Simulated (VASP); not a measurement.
A run of VASP 6.6.1 is set up as follows.

INCAR

```
SYSTEM = H3C2N
  ALGO = Normal
  EDIFF = 1E-6
  ENCUT = 520
  GGA = PE
  GGA_COMPAT = .FALSE.
  ISIF = 2
  ISMEAR = -1
  IVDW = 12
  LASPH = .TRUE.
  LCHARG = .TRUE.
  LELF = .TRUE.
  LREAL = Auto
  LVHAR = .TRUE.
  LWAVE = .FALSE.
  NBANDS = 72
  NELM = 120
  PREC = Accurate
  SIGMA = 0.02
```

The input KPOINTS:

```
k-points
0
G
  1 1 1
  0 0 0
```

Contents of POSCAR:

```
H3C2N
1.0
    8.7876200000      0.0000000000      0.0000000000
    0.0000000000      8.7876200000      0.0000000000
    0.0000000000      0.0000000000      8.7876200000
C N H
12 6 18
Direct
    0.2770260890     -0.0262983606      0.9279190498
    0.4110327939      0.0551912805      0.8954187823
    0.3361319675      0.6541930580      0.4517719246
    0.2442527101      0.6834842654      0.5810902156
    0.8943832346      0.0969431996      0.5708371550
    0.9819496064      0.1624899575      0.6838256547
    0.9366586175      0.9016320688      0.1230367267
    0.7910788131      0.8333428164      0.1189969525
    0.4035222279      0.4753277907      0.0340023806
    0.2826817728      0.5625982917      0.0793730271
    0.8616326150      0.4203982421      0.0277663349
    0.9477423921      0.3120071191      0.1235488107
    0.5172959231      0.1204080286      0.8599029089
    0.1560490781      0.6948752905      0.6762126719
    1.0765030805      0.2222103368      0.7534577053
    0.6836663397      0.7600692793      0.1118732945
    0.1738354640      0.6184951102      0.1203056118
    1.0057216857      0.2256469897      0.2165318937
    0.2423181703     -0.0900926531      0.8385091754
    0.2927527590     -0.1339498067      1.0037757664
    0.1911325251      0.0394646104      0.9792071118
    0.3041665434      0.5732382602      0.3670049456
    0.3284279475      0.7665670568      0.3947826602
    0.4533992139      0.6609525674      0.4945480119
    0.9337681875     -0.0185260628      0.5417052626
    0.7710847761      0.0940527697      0.5908994699
    0.8841187944      0.1765096807      0.4702069502
    0.9918726572      0.8673907156      0.2289584666
    1.0216873283      0.8595273806      0.0284604933
    0.9212619572      1.0244070636      0.1339384270
    0.4148335954      0.4702297095     -0.0804654730
    0.5022861708      0.5337622701      0.0474189826
    0.4381163500      0.3764614310      0.1036913294
    0.8570010993      0.5287893650      0.0985932482
    0.9035666085      0.4527278148     -0.0852790630
    0.7400411033      0.3794884167      0.0261504253
```

Potentials or basis: VASP PAW PBE potentials, release 64 (C, N, H).

Launch:

```console
$ cat potpaw_PBE.64/C/POTCAR potpaw_PBE.64/N/POTCAR potpaw_PBE.64/H/POTCAR > POTCAR
$ mpirun -np 1 vasp_gam > vasp.out
```

**Question.** What does it give for the dispersion energy per atom?

**Answer.** -0.036 eV.

**Question.** What does it give for the pressure?

**Answer.** 2.1 GPa.

Stress tensor (GPa, compression positive):
```
 4.05  1.77 -1.08
 1.77  0.67  2.08
-1.08  2.08  1.53
```

Caveat: the k points lie up to 0.72 Å⁻¹ apart; the atoms stand as in a frame of molecular dynamics.

Timing: the PBE+D3(BJ) single point behind this (36 atoms in its input) took 2.2 min of wall time on one MPI rank of Intel Xeon (Emerald Rapids). The host was shared with other jobs, which can slow a run.
